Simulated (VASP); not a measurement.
# As in VASP: settings compared, part 2 of 2

VASP 6.6.1. The steps go on from the part before.

## 5. Single point, PBE

This run uses another cell than the first one, of 21.45 Å³/atom.

INCAR reads:

```
SYSTEM = As
ALGO = Normal
EDIFF = 1E-6
ENCUT = 500
GGA = PE
GGA_COMPAT = .FALSE.
ISIF = 2
ISMEAR = 0
LASPH = .TRUE.
LCHARG = .FALSE.
LREAL = .FALSE.
LWAVE = .FALSE.
NBANDS = 12
NELM = 120
PREC = Accurate
SIGMA = 0.1
```

KPOINTS reads:

```
k-points
0
G
  6 6 4
  0 0 0
```

POSCAR reads:

```
As
1.0
    3.3747869600      0.0000000000      0.0000000000
   -1.6873934800      2.9226512400      0.0000000000
    0.0000000000      0.0000000000      4.3502795500
As
2
Direct
    0.3333333300      0.6666666700      0.7812225700
    0.6666666700      0.3333333300      0.2187774300
```

Potentials or basis: VASP PAW PBE potentials, release 64 (As).

Run with:

```
cat potpaw_PBE.64/As/POTCAR > POTCAR
mpirun -np 1 vasp_std > vasp.out
```

OUTCAR:

```text
SYSTEM = As
   EDIFF = 1E-6
   ENCUT = 500
   GGA = PE
   ISIF = 2
   ISMEAR = 0
   LASPH = .TRUE.
   LREAL = .FALSE.
   NELM = 120
   PREC = Accurate

 ion  position               nearest neighbor table
   1  0.333  0.667  0.781-   2 2.72   2 2.72   2 2.72
   2  0.667  0.333  0.219-   1 2.72   1 2.72   1 2.72

  LATTYP: Found a hexagonal cell.
 ALAT       =     3.3747869600
 C/A-ratio  =     1.2890530874

  Lattice vectors:

 A1 = (   3.3747869600,   0.0000000000,   0.0000000000)
 A2 = (  -1.6873934800,   2.9226512400,   0.0000000000)
 A3 = (   0.0000000000,   0.0000000000,   4.3502795500)

Analysis of symmetry for initial positions (statically):
=====================================================================
 Subroutine PRICEL returns:
 Original cell was already a primitive cell.

 Routine SETGRP: Setting up the symmetry group for a
 hexagonal supercell.

 Subroutine GETGRP returns: Found 12 space group operations
 (whereof 12 operations were pure point group operations)
 out of a pool of 24 trial point group operations.

The static configuration has the point symmetry D_3d.

[... 172 lines left out ...]
      4       6.0849      0.00000
      5       6.0849      0.00000
      6       8.7515      0.00000
      7       8.7515      0.00000
      8      10.2129      0.00000
      9      12.5892      0.00000
     10      14.4430      0.00000
     11      15.9480      0.00000
     12      15.9480      0.00000
[... 331 lines left out ...]
 k-point    24 :       0.3333    0.3333    0.5000
  band No.  band energies     occupation
      1      -4.6577      2.00000
      2      -4.6577      2.00000
      3       0.4007      2.00000
      4       0.4007      2.00000
      5       1.3602      2.00000
      6       3.0820      2.00000
      7      10.4743      0.00000
      8      10.4743      0.00000
      9      16.7497      0.00000
     10      16.8207      0.00000
     11      16.8207      0.00000
     12      17.3313      0.00000

------------------------ aborting loop because EDIFF is reached ----------------------------------------

  FORCE on cell =-STRESS in cart. coord.  units (eV):
  Direction    XX          YY          ZZ          XY          YZ          ZX
  --------------------------------------------------------------------------------------
  -------------------------------------------------------------------------------------
  Total        0.1608016      0.1608016     -3.0130725      0.0000000      0.0000000      0.0000000
  in kB        6.0042739      6.0042739   -112.5070268      0.0000000      0.0000000      0.0000000
  external PRESSURE =     -33.4994930 kB  Pullay stress =       0.0000000 kB

 VOLUME and BASIS-vectors are now :
 -----------------------------------------------------------------------------
  energy-cutoff  :      500.00
  volume of cell :       42.91
      direct lattice vectors                 reciprocal lattice vectors
     3.374786960  0.000000000  0.000000000     0.296315001  0.171077545  0.000000000
    -1.687393480  2.922651240  0.000000000     0.000000000  0.342155091  0.000000000
     0.000000000  0.000000000  4.350279550     0.000000000  0.000000000  0.229870285

 POSITION                                       TOTAL-FORCE (eV/Angst)
 -----------------------------------------------------------------------------------
     -0.00000      1.94843      3.39854         0.000000     -0.000000      1.489527
      1.68739      0.97422      0.95174        -0.000000      0.000000     -1.489527
 -----------------------------------------------------------------------------------
    total drift:                                0.000000      0.000000      0.000000

  FREE ENERGIE OF THE ION-ELECTRON SYSTEM (eV)
  ---------------------------------------------------
  free  energy   TOTEN  =        -8.5014518625 eV

  energy  without entropy=       -8.4926019918  energy(sigma->0) =       -8.49702693
```

It took 9.6 s on 1 thread of Intel Xeon 8481C, shared host; peak memory 0.16 GiB.

Results:

```yaml
Free_energy: -8.5015 eV
Pressure: -3.3 GPa
Largest_force: 1.490 eV/Å
Band_gap_on_the_k_mesh: zero (bands 5 and 6 overlap by 3.77 eV)
```

Forces in eV/Å, atoms in the order of the input:
```
As   0.000  0.000  1.490
As   0.000  0.000 -1.490
```

Caveat: the k points lie up to 0.36 Å⁻¹ apart, too coarse for converged energies and pressures of a metal; forces of over 1 eV/Å act on the atoms, so gaps and moduli don't describe the material at rest.

## 6. Single point, PBE

INCAR, as its differences from that of step 5:

```diff
@@ -9,4 +9,6 @@
 LASPH = .TRUE.
-LCHARG = .FALSE.
+LCHARG = .TRUE.
+LELF = .TRUE.
 LREAL = .FALSE.
+LVHAR = .TRUE.
 LWAVE = .FALSE.
@@ -15,2 +17,2 @@
 PREC = Accurate
-SIGMA = 0.1
+SIGMA = 0.02
```

KPOINTS reads:

```
k-points
0
G
  12 12 6
  0 0 0
```

POSCAR reads:

```
As
1.0
    3.6112321207      0.0000000000      0.0000000000
   -1.8056160604      3.1274187555      0.0000000000
    0.0000000000      0.0000000000      5.3805209241
As
2
Direct
    0.3333333333      0.6666666667      0.8709216537
    0.6666666667      0.3333333333      0.1290783463
```

Potentials or basis: VASP PAW PBE potentials, release 64 (As).

Run with:

```
cat potpaw_PBE.64/As/POTCAR > POTCAR
mpirun -np 1 vasp_std > vasp.out
```

Wall time 42 s (1 thread of Intel Xeon 8481C, shared host); peak memory 0.21 GiB.

It converged, with:

- Free energy: -9.3401 eV
- Pressure: 0.3 GPa
- Largest force: 0.093 eV/Å
- Band gap on the k mesh: 0.75 eV (least direct gap 1.15 eV)

Forces in eV/Å, atoms in the order of the input:
```
As   0.000  0.000 -0.093
As   0.000  0.000  0.093
```

Stress tensor (GPa, compression positive):
```
0.23 0.00 0.00
0.00 0.23 0.00
0.00 0.00 0.35
```

Levels at points of the mesh, in eV from the valence-band top:
| k point | band 2 | band 3 | band 4 | band 5 | band 6 | band 7 | band 8 | band 9 |
| --- | --- | --- | --- | --- | --- | --- | --- | --- |
| (0.00, 0.00, 0.00) | -7.39 | -1.73 | -0.51 | -0.51 | 1.82 | 3.03 | 3.03 | 7.53 |
| (0.50, 0.00, 0.00) | -9.58 | -3.66 | -2.38 | -1.84 | 1.39 | 2.19 | 4.23 | 5.10 |
| (0.00, 0.00, 0.50) | -7.82 | -0.48 | -0.48 | 0.00 | 1.15 | 3.01 | 3.01 | 6.03 |
| (0.50, 0.00, 0.50) | -9.56 | -4.03 | -2.33 | -2.20 | 1.55 | 3.33 | 3.89 | 7.56 |

Caveat: this functional lacks dispersion, which binds layers or chains, so the pressure and a relaxed spacing across them are unreliable. A k mesh can miss the band edges.

## 7. Summary

| level | cell | k mesh | smearing | gap on the mesh (eV) | pressure (GPa) | largest force (eV/Å) |
| --- | --- | --- | --- | --- | --- | --- |
| PBEsol | a = 3.611, b = 3.611, c = 5.381 Å, angles 90.0, 90.0, 120.0°, 2 atoms, atomic positions A | 12 × 12 × 6 | gaussian 0.02 eV | 0.66 | -1.7 | 0.09 |
| PBE | a = 3.611, b = 6.255, c = 10.761 Å, 8 atoms, atomic positions B | 4 × 2 × 2 | gaussian 0.1 eV | 1.01 | 0.5 | 0.11 |
| PBE | a = 3.659, b = 6.216, c = 10.375 Å, angles 89.6, 90.7, 90.0°, 8 atoms, atomic positions C | 4 × 2 × 2 | gaussian 0.1 eV | 0.65 | 0.3 | 0.09 |
| PBE | a = 3.375, b = 3.375, c = 4.350 Å, angles 90.0, 90.0, 120.0°, 2 atoms, atomic positions D | 6 × 6 × 4 | gaussian 0.1 eV | none | -3.3 | 1.49 |
| PBE | a = 3.611, b = 3.611, c = 5.381 Å, angles 90.0, 90.0, 120.0°, 2 atoms, atomic positions A | 12 × 12 × 6 | gaussian 0.02 eV | 0.75 | 0.3 | 0.09 |

Alike in all rows: task single point; potentials or basis VASP PAW PBE potentials, release 64 (As); no spin polarisation; cutoff (eV) 500.

Caveats: some runs use coarse meshes; this functional lacks dispersion, which binds layers or chains, so the pressure and a relaxed spacing across them are unreliable (at least some runs); the PAW data sets were made with another functional, which shifts forces and pressure a little (at least some runs); forces of over 1 eV/Å act on the atoms, so gaps and moduli don't describe the material at rest (at least some runs).

Absolute energies hang on the potentials; compare differences alone.
